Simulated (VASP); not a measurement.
# Ca2YAlC6N6 (Fm-3m) in VASP: notebook, part 2 of 3

VASP 6.6.1. The steps go on from the part before.

**4. Single point, PBE**

This run uses another cell than the first one, of 22.04 Å³/atom.

INCAR reads:

```
ALGO     = Normal         # electronic algorithm
EDIFF    = 1E-7           # SCF threshold, eV
ENCUT    = 520            # plane-wave cutoff, eV
GGA      = PE             # functional
ISIF     = 2              # what is computed and relaxed
ISMEAR   = 0              # smearing method
LASPH    = True           # aspherical terms in the spheres
LCHARG   = True           # write CHGCAR
LELF     = True           # ELF
LREAL    = Auto         
LVHAR    = True         
LWAVE    = False          # write WAVECAR
NBANDS   = 58             # bands
NELM     = 60             # most SCF steps
PREC     = Accurate       # precision mode
SIGMA    = 0.1            # smearing width, eV
```

KPOINTS reads:

```
k-points
0
Gamma
  6 6 6
```

POSCAR reads:

```
Ca2YAlC6N6
1.0
    0.0000000000      5.6074491927      5.6074491927
    5.6074491927      0.0000000000      5.6074491927
    5.6074491927      5.6074491927      0.0000000000
Ca Y Al C N
2 1 1 6 6
Direct
    0.2500000000      0.2500000000      0.2500000000
    0.7500000000      0.7500000000      0.7500000000
    0.0000000000      0.0000000000      0.0000000000
    0.5000000000      0.5000000000      0.5000000000
    0.7780218283      0.2219781717      0.2219781717
    0.2219781717      0.7780218283      0.2219781717
    0.2219781717      0.2219781717      0.7780218283
    0.2219781717      0.7780218283      0.7780218283
    0.7780218283      0.2219781717      0.7780218283
    0.7780218283      0.7780218283      0.2219781717
    0.6729582100      0.3270417900      0.3270417900
    0.3270417900      0.6729582100      0.3270417900
    0.3270417900      0.3270417900      0.6729582100
    0.3270417900      0.6729582100      0.6729582100
    0.6729582100      0.3270417900      0.6729582100
    0.6729582100      0.6729582100      0.3270417900
```

Potentials or basis: VASP PAW PBE potentials, release 64 (Ca_sv, Y_sv, Al, C, N).

Launch:

```
> cat potpaw_PBE.64/Ca_sv/POTCAR potpaw_PBE.64/Y_sv/POTCAR potpaw_PBE.64/Al/POTCAR potpaw_PBE.64/C/POTCAR potpaw_PBE.64/N/POTCAR > POTCAR
> mpirun -np 1 vasp_std > vasp.out
```

OUTCAR:

```text
EDIFF = 1E-7
   ENCUT = 520
   GGA = PE
   ISIF = 2
   ISMEAR = 0
   LASPH = True
   LREAL = Auto
   NELM = 60
   PREC = Accurate

 ion  position               nearest neighbor table
   1  0.250  0.250  0.250-
   2  0.750  0.750  0.750-
   3  0.000  0.000  0.000-   5 2.49   6 2.49   7 2.49   8 2.49   9 2.49  10 2.49
   4  0.500  0.500  0.500-  11 1.94  12 1.94  13 1.94  14 1.94  15 1.94  16 1.94
   5  0.778  0.222  0.222-  11 1.18   3 2.49
   6  0.222  0.778  0.222-  12 1.18   3 2.49
   7  0.222  0.222  0.778-  13 1.18   3 2.49
   8  0.222  0.778  0.778-  14 1.18   3 2.49
   9  0.778  0.222  0.778-  15 1.18   3 2.49
  10  0.778  0.778  0.222-  16 1.18   3 2.49
  11  0.673  0.327  0.327-   5 1.18   4 1.94
  12  0.327  0.673  0.327-   6 1.18   4 1.94
  13  0.327  0.327  0.673-   7 1.18   4 1.94
  14  0.327  0.673  0.673-   8 1.18   4 1.94
  15  0.673  0.327  0.673-   9 1.18   4 1.94
  16  0.673  0.673  0.327-  10 1.18   4 1.94

  LATTYP: Found a face centered cubic cell.
 ALAT       =    11.2148983854

  Lattice vectors:

[... 201 lines left out ...]
 fundamental gap:      0.0232552527
 Fermi energy:         1.8728444087

 k-point     1 :       0.0000    0.0000    0.0000
  band No.  band energies     occupation
      1     -42.4092      2.00000
      2     -42.4092      2.00000
      3     -40.8149      2.00000
      4     -23.3227      2.00000
      5     -23.3227      2.00000
      6     -23.3227      2.00000
[... 933 lines left out ...]
     55       3.1983      0.00000
     56       3.3129      0.00000
 [bands above 56 left out]

------------------------ aborting loop because EDIFF is reached ----------------------------------------

  FORCE on cell =-STRESS in cart. coord.  units (eV):
  Direction    XX          YY          ZZ          XY          YZ          ZX
  --------------------------------------------------------------------------------------
  -------------------------------------------------------------------------------------
  Total        0.5452936      0.5452936      0.5452936      0.0000000      0.0000000      0.0000000
  in kB        2.4775074      2.4775074      2.4775074      0.0000000      0.0000000      0.0000000
  external PRESSURE =       2.4775074 kB  Pullay stress =       0.0000000 kB

 VOLUME and BASIS-vectors are now :
 -----------------------------------------------------------------------------
  energy-cutoff  :      520.00
  volume of cell :      352.64
      direct lattice vectors                 reciprocal lattice vectors
     0.000000000  5.607449193  5.607449193    -0.089167103  0.089167103  0.089167103
     5.607449193  0.000000000  5.607449193     0.089167103 -0.089167103  0.089167103
     5.607449193  5.607449193  0.000000000     0.089167103  0.089167103 -0.089167103

 POSITION                                       TOTAL-FORCE (eV/Angst)
 -----------------------------------------------------------------------------------
      2.80372      2.80372      2.80372        -0.000000      0.000000     -0.000000
      8.41117      8.41117      8.41117        -0.000000      0.000000     -0.000000
      0.00000      0.00000      0.00000        -0.000000      0.000000      0.000000
      5.60745      5.60745      5.60745        -0.000000      0.000000      0.000000
      2.48946      5.60745      5.60745        -0.364937      0.000000      0.000000
      5.60745      2.48946      5.60745        -0.000000     -0.364937      0.000000
[... 8 lines left out ...]
      5.60745      7.54716      5.60745        -0.000000     -0.377927      0.000000
      5.60745      5.60745      7.54716        -0.000000      0.000000     -0.377927
 -----------------------------------------------------------------------------------
    total drift:                                0.000000      0.000000      0.000000

  FREE ENERGIE OF THE ION-ELECTRON SYSTEM (eV)
  ---------------------------------------------------
  free  energy   TOTEN  =      -117.7506428578 eV

  energy  without entropy=     -117.7178315375  energy(sigma->0) =     -117.73423720
```

Run time: 14 min. Hardware: 1 thread of Intel Xeon Platinum 8488C (Sapphire Rapids), shared host; peak memory 0.62 GiB.

Results:

- Free energy: -117.7506 eV
- Pressure: 0.2 GPa
- Largest force: 0.378 eV/Å
- Band gap on the k mesh: zero (bands 44 and 45 overlap by 0.22 eV)

Forces on the atoms (eV/Å):
```
Ca   0.000  0.000  0.000
Ca   0.000  0.000  0.000
Y    0.000  0.000  0.000
Al   0.000  0.000  0.000
C   -0.365  0.000  0.000
C    0.000 -0.365  0.000
C    0.000  0.000 -0.365
C    0.365  0.000  0.000
C    0.000  0.365  0.000
C    0.000  0.000  0.365
N    0.378  0.000  0.000
N    0.000  0.378  0.000
N    0.000  0.000  0.378
N   -0.378  0.000  0.000
N    0.000 -0.378  0.000
N    0.000  0.000 -0.378
```

**5. Relaxation of cell and atoms, PBE**

INCAR reads:

```
SYSTEM = Ca2YAlC6N6
  PREC = Accurate
  ENCUT = 600
  EDIFF = 1E-6
  ISMEAR = 0
  SIGMA = 0.1
  LREAL = Auto
  LASPH = .TRUE.
  NELM = 60
  ALGO = Normal
  ISIF = 3
  LWAVE = .FALSE.
  LCHARG = .FALSE.
  GGA = PE
  IBRION = 2
  NSW = 90
  EDIFFG = -0.04
```

KPOINTS reads:

```
regular mesh
0
G
  4 4 4
  0 0 0
```

POSCAR reads:

```
Ca2YAlC6N6
1.0
    0.0000000000      5.2385000000      5.2385000000
    5.2385000000      0.0000000000      5.2385000000
    5.2385000000      5.2385000000      0.0000000000
Ca Y Al C N
2 1 1 6 6
Direct
    0.2500000000      0.2500000000      0.2500000000
    0.7500000000      0.7500000000      0.7500000000
    0.0000000000      0.0000000000      0.0000000000
    0.5000000000      0.5000000000      0.5000000000
    0.7989882600      0.2010117400      0.2010117400
    0.2010117400      0.7989882600      0.2010117400
    0.2010117400      0.2010117400      0.7989882600
    0.2010117400      0.7989882600      0.7989882600
    0.7989882600      0.2010117400      0.7989882600
    0.7989882600      0.7989882600      0.2010117400
    0.6873150700      0.3126849300      0.3126849300
    0.3126849300      0.6873150700      0.3126849300
    0.3126849300      0.3126849300      0.6873150700
    0.3126849300      0.6873150700      0.6873150700
    0.6873150700      0.3126849300      0.6873150700
    0.6873150700      0.6873150700      0.3126849300
```

Launch:

```
> cat potpaw_PBE.64/Ca_sv/POTCAR potpaw_PBE.64/Y_sv/POTCAR potpaw_PBE.64/Al/POTCAR potpaw_PBE.64/C/POTCAR potpaw_PBE.64/N/POTCAR > POTCAR
> mpirun -np 1 vasp_std > vasp.out
```

It took 1.5 h on 1 thread of Intel Xeon Platinum 8488C (Sapphire Rapids), shared host; peak memory 0.62 GiB.

The run converged. Its results:

```
Free energy                           : -117.7231 eV
Relaxed volume                        : 22.06 Å³/atom
Relaxed cell                          : a = 7.933 Å, b = 7.933 Å, c = 7.933 Å, α = 60.00°, β = 60.00°, γ = 60.00°
Space group after relaxing (to 0.1 Å) : Fm-3m (No. 225)
Energy gained by relaxing             : 292.5 meV/atom
Ionic steps                           : 28
Pressure after relaxing               : -0.1 GPa
Largest force after relaxing          : 0.017 eV/Å
Band gap on the k mesh                : zero (bands 44 and 45 overlap by 0.23 eV)
```

Forces on the atoms (eV/Å):
```
Ca   0.000  0.000  0.000
Ca   0.000  0.000  0.000
Y    0.000  0.000  0.000
Al   0.000  0.000  0.000
C   -0.002  0.000  0.000
C    0.000 -0.002  0.000
C    0.000  0.000 -0.002
C    0.002  0.000  0.000
C    0.000  0.002  0.000
C    0.000  0.000  0.002
N   -0.017  0.000  0.000
N    0.000 -0.017  0.000
N    0.000  0.000 -0.017
N    0.017  0.000  0.000
N    0.000  0.017  0.000
N    0.000  0.000  0.017
```

Step by step:
```tsv
step	energy change (eV)	largest force (eV/Å)	pressure (GPa)	volume (Å³)
1	0.0000	3.5337	13.43	287.51
2	0.1569	9.3117	-9.91	354.84
3	-2.1940	6.6615	-0.89	317.35
4	-4.3294	2.0603	-0.49	340.18
5	-4.5686	1.0768	0.42	350.34
6	-4.5700	1.2519	0.51	351.23
7	-4.6305	0.4284	-0.92	356.31
8	-4.6314	0.5427	-1.11	357.03
9	-4.6539	0.1556	-0.81	357.84
10	-4.6597	0.3227	-0.57	358.48
11	-4.6672	0.1391	-0.77	357.79
12	-4.6673	0.1763	-0.80	357.70
13	-4.6731	0.0741	-0.36	355.90
14	-4.6733	0.1314	-0.25	355.49
15	-4.6746	0.0814	-0.26	354.81
16	-4.6751	0.2161	-0.28	353.92
17	-4.6756	0.1920	-0.21	353.55
18	-4.6766	0.1197	-0.01	352.44
19	-4.6766	0.0992	0.05	352.12
20	-4.6769	0.0826	0.05	352.18
21	-4.6775	0.0919	0.06	352.33
22	-4.6782	0.1498	0.08	352.63
23	-4.6784	0.1241	0.04	352.69
24	-4.6789	0.0480	-0.05	352.87
25	-4.6787	0.1259	-0.25	353.23
26	-4.6790	0.0510	-0.12	353.00
27	-4.6791	0.0421	-0.12	352.99
28	-4.6792	0.0172	-0.11	352.97
```

Final structure:
```
Ca Y Al C N
1.0
     0.00000    5.60923    5.60923
     5.60923    0.00000    5.60923
     5.60923    5.60923    0.00000
Ca Y Al C N
2 1 1 6 6
Direct
  0.25000 0.25000 0.25000
  0.75000 0.75000 0.75000
  0.00000 0.00000 0.00000
  0.50000 0.50000 0.50000
  0.77808 0.22192 0.22192
  0.22192 0.77808 0.22192
  0.22192 0.22192 0.77808
  0.22192 0.77808 0.77808
  0.77808 0.22192 0.77808
  0.77808 0.77808 0.22192
  0.67274 0.32726 0.32726
  0.32726 0.67274 0.32726
  0.32726 0.32726 0.67274
  0.32726 0.67274 0.67274
  0.67274 0.32726 0.67274
  0.67274 0.67274 0.32726
```

Levels at points of the mesh, in eV from the Fermi level:
```csv
k point,band 41,band 42,band 43,band 44,band 45,band 46,band 47,band 48
"(0.00, 0.00, 0.00)",-4.69,-4.69,-0.47,-0.20,-0.20,-0.20,0.43,0.78
"(0.50, 0.00, 0.00)",-4.34,-4.34,-0.13,-0.03,0.33,0.33,0.77,0.88
"(0.50, 0.50, 0.00)",-4.49,-4.32,-0.45,0.02,0.62,0.62,0.86,1.06
```

Caveat: the volume moved by over 15 % at a fixed basis, so the end points are rough.

(Continued in part 3 of 3.)

The gap in the log of VASP goes by the Fermi energy; the results here count the filled bands.